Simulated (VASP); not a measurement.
# Ag6Sb2SeS7 (a cell with a defect) in VASP: single point with r2SCAN

Aim: the single point of Ag6Sb2SeS7 (a cell with a defect) with r2SCAN.

All numbers are computed with VASP 6.6.1; they aren't measurements. Logs are shortened: lines on timing, memory, paths and dates and some standing lists are left out, and cuts for length are marked.

**1. The cell of the first run**

The cell holds a defect, 16 atoms: a = 7.043 Å, b = 8.270 Å, c = 6.751 Å, α = 89.24°, β = 91.31°, γ = 89.74°.

**2. Single point, r2SCAN**

File POSCAR:

```
Ag6Sb2SeS7
1.0
    7.0428340000      0.0166660000     -0.0807220000
    0.0191690000      8.2696890000      0.0544110000
   -0.0772230000      0.0452570000      6.7505140000
Ag S Se Sb
6 7 1 2
Direct
    0.1671370000      0.0008920000      0.5000000000
    0.8369530000      0.4964410000      0.9973850000
    0.3295700000      0.2483470000      0.9956690000
    0.6703010000      0.2454270000      0.4860580000
    0.6572320000      0.7385880000      0.4769000000
    0.3374860000      0.7520380000      0.9789990000
    0.3309740000      0.2641710000      0.3639050000
    0.6641930000      0.2504030000      0.8586410000
    0.6607830000      0.7659110000      0.8570240000
    0.8237940000      0.0054190000      0.3695550000
    0.1528870000      0.4981800000      0.8450360000
    0.1445720000      0.0099440000      0.8767780000
    0.8582070000      0.4974940000      0.3720330000
    0.3174010000      0.7633990000      0.3746390000
    0.8165990000      0.9994390000      0.0000370000
    0.1665540000      0.4961670000      0.5035930000
```

File INCAR.step1:

```
SYSTEM = Ag6Sb2SeS7
ALGO = Normal
EDIFF = 1E-5
ENCUT = 440
GGA = PE
GGA_COMPAT = .FALSE.
ISMEAR = -1
LASPH = .TRUE.
LCHARG = .FALSE.
LREAL = .FALSE.
LWAVE = .TRUE.
NBANDS = 76
NELM = 120
PREC = Accurate
SIGMA = 0.1
```

File INCAR.step2:

```
SYSTEM = Ag6Sb2SeS7
ALGO = Normal
EDIFF = 1E-6
ENCUT = 440
GGA_COMPAT = .FALSE.
ISIF = 2
ISMEAR = -1
ISTART = 1
LASPH = .TRUE.
LCHARG = .FALSE.
LMIXTAU = .TRUE.
LREAL = .FALSE.
LWAVE = .FALSE.
METAGGA = R2SCAN
NBANDS = 76
NELM = 120
PREC = Accurate
SIGMA = 0.1
```

File KPOINTS:

```
Automatic mesh
0
Gamma
  3 2 3
  0.5 0.5 0
```

Potentials or basis: VASP PAW PBE potentials, release 64 (Ag, S, Se, Sb).

Started as:

```bash
$ cat potpaw_PBE.64/Ag/POTCAR potpaw_PBE.64/S/POTCAR potpaw_PBE.64/Se/POTCAR potpaw_PBE.64/Sb/POTCAR > POTCAR
$ cp INCAR.step1 INCAR
$ mpirun -np 1 vasp_std > vasp.out
$ cp INCAR.step2 INCAR
$ mpirun -np 1 vasp_std > vasp.out
```

OUTCAR:

```text
SYSTEM = Ag6Sb2SeS7
   EDIFF = 1E-6
   ENCUT = 440
   ISIF = 2
   ISMEAR = -1
   ISTART = 1
   LASPH = .TRUE.
   LREAL = .FALSE.
   METAGGA = R2SCAN
   NELM = 120
   PREC = Accurate

 ion  position               nearest neighbor table
   1  0.167  0.001  0.500-  14 2.40  12 2.55  10 2.55   7 2.63
   2  0.837  0.496  0.997-  11 2.47  13 2.53   8 2.55   9 2.70
   3  0.330  0.248  0.996-   7 2.49  12 2.50   8 2.55  11 2.59
   4  0.670  0.245  0.486-  10 2.41   7 2.51   8 2.52  13 2.59
   5  0.657  0.739  0.477-  14 2.48  13 2.56   9 2.58  10 2.61
   6  0.337  0.752  0.979-   9 2.44  12 2.60  11 2.63  14 2.68
[... 8 lines left out ...]
  15  0.817  0.999  0.000-   9 2.43  12 2.47  10 2.50   8 2.50
  16  0.167  0.496  0.504-  11 2.31  13 2.33   7 2.45  14 2.60

  LATTYP: Found a triclinic cell.
 ALAT       =    10.7447057431
 B/A-ratio  =     1.6758804758
 C/A-ratio  =     0.6283194292
 COS(alpha) =     0.0032257092
 COS(beta)  =     0.6385220332
 COS(gamma) =     0.7103783385

  Lattice vectors:

 A1 = (   0.0580540000,  -8.3149460000,  -6.8049250000)
 A2 = (  -7.0811720000, -16.5560440000,  -0.0281000000)
 A3 = (   0.0772230000,  -0.0452570000,  -6.7505140000)

Analysis of symmetry for initial positions (statically):
=====================================================================
 Subroutine PRICEL returns:
 Original cell was already a primitive cell.

 Routine SETGRP: Setting up the symmetry group for a
 triclinic supercell.

 Subroutine GETGRP returns: Found  1 space group operations
 (whereof  1 operations were pure point group operations)
 out of a pool of  2 trial point group operations.

The static configuration has the point symmetry C_1 .

Analysis of symmetry for dynamics (positions and initial velocities):
=====================================================================
 Subroutine PRICEL returns:
 Original cell was already a primitive cell.

 Routine SETGRP: Setting up the symmetry group for a
 triclinic supercell.

 Subroutine GETGRP returns: Found  1 space group operations
 (whereof  1 operations were pure point group operations)
 out of a pool of  2 trial point group operations.

The dynamic configuration has the point symmetry C_1 .

 Subroutine INISYM returns: Found  1 space group operations
 (whereof  1 operations are pure point group operations),
 and found     1 'primitive' translations

----------------------------------------------------------------------------------------

                                     Primitive cell

  volume of cell :     393.0926

  direct lattice vectors                    reciprocal lattice vectors
     7.042834000  0.016666000 -0.080722000     0.142007746 -0.000339875  0.001626787
     0.019169000  8.269689000  0.054411000    -0.000295496  0.120929573 -0.000814120
    -0.077223000  0.045257000  6.750514000     0.001700497 -0.000978790  0.148162883

  length of vectors
     7.043316303  8.269890215  6.751107380     0.142017470  0.120932675  0.148175874

  position of ions in fractional coordinates (direct lattice)
     0.167137000  0.000892000  0.500000000
     0.836953000  0.496441000  0.997385000
     0.329570000  0.248347000  0.995669000
     0.670301000  0.245427000  0.486058000
     0.657232000  0.738588000  0.476900000
     0.337486000  0.752038000  0.978999000
[... 8 lines left out ...]
     0.816599000  0.999439000  0.000037000
     0.166554000  0.496167000  0.503593000

  ion indices of the primitive-cell ions
   primitive index   ion index
                 1           1
                 2           2
                 3           3
                 4           4
                 5           5
                 6           6
[... 8 lines left out ...]
                15          15
                16          16

----------------------------------------------------------------------------------------

 KPOINTS: Automatic mesh

Automatic generation of k-mesh.
 Grid dimensions read from file:
 generate k-points for:    3    2    3

 Generating k-lattice:

  Cartesian coordinates                     Fractional coordinates (reciprocal lattice)
     0.047335915 -0.000113292  0.000542262     0.333333333 -0.000000000  0.000000000
    -0.000147748  0.060464787 -0.000407060    -0.000000000  0.500000000 -0.000000000
     0.000566832 -0.000326263  0.049387628     0.000000000  0.000000000  0.333333333

  Length of vectors
     0.047339157  0.060466337  0.049391958

  Shift w.r.t. Gamma in fractional coordinates (k-lattice)
     0.500000000  0.500000000  0.000000000

 Subroutine IBZKPT returns following result:
 ===========================================

 Found      9 irreducible k-points:

 Following reciprocal coordinates:
            Coordinates               Weight
  0.166667  0.250000 -0.000000      2.000000
  0.500000  0.250000 -0.000000      2.000000
 -0.166667  0.250000  0.000000      2.000000
  0.166667  0.250000  0.333333      2.000000
  0.500000  0.250000  0.333333      2.000000
 -0.166667  0.250000  0.333333      2.000000
  0.166667 -0.250000  0.333333      2.000000
  0.500000 -0.250000  0.333333      2.000000
 -0.166667 -0.250000  0.333333      2.000000
   k-points           NKPTS =      9   k-points in BZ     NKDIM =      9   number of bands    NBANDS=     76
   number of dos      NEDOS =    301   number of ions     NIONS =     16
   total plane-waves  NPLWV = 138240
   dimension x,y,z NGX =    48 NGY =   60 NGZ =   48
   dimension x,y,z NGXF=    96 NGYF=  120 NGZF=   96
   ions per type =               6   7   1   2
   NGX,Y,Z   is equivalent  to a cutoff of  11.33, 12.06, 11.82 a.u.
   NGXF,Y,Z  is equivalent  to a cutoff of  22.66, 24.12, 23.64 a.u.
 SYSTEM =  Ag6Sb2SeS7
   PREC   = accura    normal or accurate (medium, high low for compatibility)
   ISTART =      1    job   : 0-new  1-cont  2-samecut
   ICHARG =      0    charge: 1-file 2-atom 10-const
   ISPIN  =      1    spin polarized calculation?
   LNONCOLLINEAR =      F non collinear calculations
   LSORBIT =      F    spin-orbit coupling
   LASPH  =      T    aspherical Exc in radial PAW
   ENCUT  =  440.0 eV  32.34 Ry    5.69 a.u.  12.05 14.14 11.55*2*pi/ulx,y,z
   NELM   =    120;   NELMIN=  2; NELMDL=  0     # of ELM steps
   EDIFF  = 0.1E-05   stopping-criterion for ELM
   LREAL  =      F    real-space projection
   EDIFFG = 0.1E-04   stopping-criterion for IOM
   NSW    =      0    number of steps for IOM
   IBRION =     -1    ionic relax: 0-MD 1-quasi-New 2-CG
   NFREE  =      0    steps in history (QN), initial steepest desc. (CG)
   ISIF   =      2    stress and relaxation
   ISYM   =      2    0-nonsym 1-usesym 2-fastsym
   POTIM  = 0.5000    time-step for ionic-motion
   TEBEG  =    0.0;   TEEND  =   0.0 temperature during run
   PSTRESS=    0.0 pullay stress
   NELECT =     124.0000    total number of electrons
   NUPDOWN=      -1.0000    fix difference up-down
   EMIN   =  10.00;   EMAX   =-10.00  energy-range for DOS
   EFERMI =   0.00;   METHOD = LEGACY
   ISMEAR =    -1;   SIGMA  =   0.10  broadening in eV -4-tet -1-fermi 0-gaus
   EFERMI_NEDOS =   21; number of points for ismear=-14 and -15
   IALGO  =     38    algorithm
   IMIX   =      4    mixing-type and parameters
     AMIX     =   0.40;   BMIX     =  1.00
     AMIX_MAG =   1.60;   BMIX_MAG =  1.00
  volume/ion in A,a.u.               =      24.57       165.79
  Fermi-wavevector in a.u.,A,eV,Ry     =   1.114424  2.105956 16.897631  1.241941
  Thomas-Fermi vector in A             =   2.251019
   LORBIT       =      0    0 simple, 1 ext, 2 COOP (PROOUT), +10 PAW based schemes
   METAGGA = R2SCAN    functional components
   LHFCALC =     F    Hartree Fock is set to
   AEXX    =    0.0000 exact exchange contribution
   IVDW    =     0    specifies the selected vdW correction
   LEPSILON=     F    determine dielectric tensor
   LRPA    =     F    only Hartree local field effects (RPA)
 non-spin polarized calculation
  energy-cutoff  :      440.00
  volume of cell :      393.09
 maximum number of plane-waves:      8260
   NGX = 25   NGY = 29   NGZ = 23

 number of electron     123.9999993 magnetization

 Free energy of the ion-electron system (eV)
  ---------------------------------------------------
  ext. energy  EPLUGINS =         0.00000000
  ---------------------------------------------------
  free energy    TOTEN  =      -252.15806176 eV

  energy without entropy =     -252.14108249  energy(sigma->0) =     -252.14957213

 E-fermi :   4.1602     XC(G=0):  -9.8073

 val. band max:        3.7723193572   @ k =   0.1667   0.2500  -0.0000
 cond. band min:       4.5591116780   @ k =  -0.1667   0.2500   0.0000
 fundamental gap:      0.7867923207
 Fermi energy:         4.1601867119

 k-point     1 :       0.1667    0.2500   -0.0000
  band No.  band energies     occupation
      1     -10.9220      2.00000
      2     -10.4601      2.00000
      3      -9.6057      2.00000
      4      -9.5255      2.00000
      5      -9.4468      2.00000
      6      -9.3404      2.00000
[... 66 lines left out ...]
     73       8.7550      0.00000
     74       9.0116      0.00000

 k-point     2 :       0.5000    0.2500   -0.0000
  band No.  band energies     occupation
      1     -10.8829      2.00000
      2     -10.4366      2.00000
      3      -9.6556      2.00000
      4      -9.5321      2.00000
      5      -9.4630      2.00000
      6      -9.3563      2.00000
[... 66 lines left out ...]
     73       8.7478      0.00000
     74       8.9426      0.00000

 k-point     3 :      -0.1667    0.2500    0.0000
  band No.  band energies     occupation
      1     -10.9224      2.00000
      2     -10.4585      2.00000
      3      -9.6189      2.00000
      4      -9.5360      2.00000
      5      -9.4069      2.00000
      6      -9.3488      2.00000
[... 451 lines left out ...]
     73       9.0223      0.00000
     74       9.1674      0.00000

 k-point     9 :      -0.1667   -0.2500    0.3333
  band No.  band energies     occupation
      1     -10.8644      2.00000
      2     -10.4091      2.00000
      3      -9.6467      2.00000
      4      -9.5678      2.00000
      5      -9.4246      2.00000
      6      -9.3716      2.00000
[... 66 lines left out ...]
     73       9.0828      0.00000
     74       9.2312      0.00000
 [bands above 74 left out]

------------------------ aborting loop because EDIFF is reached ----------------------------------------

  FORCE on cell =-STRESS in cart. coord.  units (eV):
  Direction    XX          YY          ZZ          XY          YZ          ZX
  --------------------------------------------------------------------------------------
  -------------------------------------------------------------------------------------
  Total        2.6485183     -2.8729052      0.2384401     -1.2410505      1.3916487      0.4834020
  in kB       10.7949026    -11.7094651      0.9718404     -5.0583072      5.6721194      1.9702629
  external PRESSURE =       0.0190927 kB  Pullay stress =       0.0000000 kB

 VOLUME and BASIS-vectors are now :
 -----------------------------------------------------------------------------
  energy-cutoff  :      440.00
  volume of cell :      393.09
      direct lattice vectors                 reciprocal lattice vectors
     7.042834000  0.016666000 -0.080722000     0.142007746 -0.000339875  0.001626787
     0.019169000  8.269689000  0.054411000    -0.000295496  0.120929573 -0.000814120
    -0.077223000  0.045257000  6.750514000     0.001700497 -0.000978790  0.148162883

 POSITION                                       TOTAL-FORCE (eV/Angst)
 -----------------------------------------------------------------------------------
      1.13852      0.03279      3.36181        -0.426882      1.108570      0.451727
      5.82702      4.16450      6.69231        -0.341616      0.113093      0.035999
      2.24898      2.10431      6.70819         0.083303      0.097713     -0.141889
      4.68799      2.06277      3.24039        -0.115763      0.268308      0.143011
      4.60611      6.14043      3.20645         0.662122      0.005343      0.073928
      2.31567      6.26905      6.62242        -0.351352     -0.041962      0.018651
[... 8 lines left out ...]
      5.77033      8.27866     -0.01129         0.383142      0.556798     -0.023541
      1.14363      4.12871      3.41306         0.820558      0.123661     -0.982433
 -----------------------------------------------------------------------------------
    total drift:                               -0.001562     -0.000119     -0.001759

  FREE ENERGIE OF THE ION-ELECTRON SYSTEM (eV)
  ---------------------------------------------------
  free  energy   TOTEN  =      -252.1580617639 eV

  energy  without entropy=     -252.1410824920  energy(sigma->0) =     -252.14957213
```

Run time: 19 min. Hardware: 1 thread of Intel Xeon 8259CL, shared host; peak memory 0.5 GiB.

Results:

```
Free energy            : -252.1581 eV
Pressure               : 0.0 GPa
Largest force          : 1.535 eV/Å
Band gap on the k mesh : 0.79 eV
```

Forces on the atoms (eV/Å):
```
Ag  -0.427  1.109  0.452
Ag  -0.342  0.113  0.036
Ag   0.083  0.098 -0.142
Ag  -0.116  0.268  0.143
Ag   0.662  0.005  0.074
Ag  -0.351 -0.042  0.019
S   -0.364  0.260  0.560
S    0.141 -0.692  0.597
S    0.527  0.130  0.339
S    0.000 -0.458 -1.240
S    0.497  0.159  0.662
S   -0.808 -0.275  0.281
S   -0.757  0.063 -0.191
Se   0.051 -1.419 -0.584
Sb   0.383  0.557 -0.024
Sb   0.821  0.124 -0.982
```

Caveat: semilocal functionals underestimate gaps, and a narrow one can read as zero; the PAW data sets were made with another functional, which shifts forces and pressure a little; spin-orbit coupling is left out, which moves the levels of the heavy elements.
